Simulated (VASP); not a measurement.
Write the native input for VASP 6.6.1 that does the following.

| Quantity | Value |
| --- | --- |
| Task | single point |
| Functional | LDA |
| Potentials or basis | VASP PAW LDA potentials, release 64 (Na_pv) |
| Cutoff | 520 eV |
| k mesh | 15 × 15 × 8 |
| Occupations | gaussian, width 0.15 eV |
| Spin | no spin polarisation |
| Dipole correction | no |
| Further INCAR settings | ALGO = Fast; EDIFF = 1e-06; NBANDS = 14 |

The structure of Na lies in POSCAR:

```
Na
1.0
    3.6209798977      0.0000000000      0.0000000000
   -1.8104899489      3.1358605780      0.0000000000
    0.0000000000      0.0000000000      5.8981745703
Na
2
Direct
    0.2044455700      0.6666666667      0.2500000000
    0.7955544300      0.3333333333      0.7500000000
```

This cell differs from its parent crystal: atoms displaced along a vibrational mode.

The input as run:

INCAR

```
SYSTEM = Na
ALGO = Fast
EDIFF = 1E-6
ENCUT = 520
GGA = CA
ISIF = 2
ISMEAR = 0
LASPH = .True.
LCHARG = .True.
LELF = .True.
LREAL = .False.
LVHAR = .True.
LWAVE = .False.
NBANDS = 14
NELM = 100
PREC = Accurate
SIGMA = 0.15
```

KPOINTS

```
k-points
0
Gamma
  15 15 8
  0 0 0
```

Potentials or basis: VASP PAW LDA potentials, release 64 (Na_pv).

Run with:

```sh
$ cat potpaw_LDA.64/Na_pv/POTCAR > POTCAR
$ mpirun -np 1 vasp_std > vasp.out
```

It gave:

* Pressure: 0.0 GPa
* Largest force: 0.123 eV/Å
* Band gap on the k mesh: zero (bands 7 and 8 overlap by 4.62 eV)

Caveat: the cell differs from its parent crystal (atoms displaced along a vibrational mode).

Run time: 12 min on 1 thread of Intel Xeon 8259CL, on a shared host, peak memory 0.46 GiB.
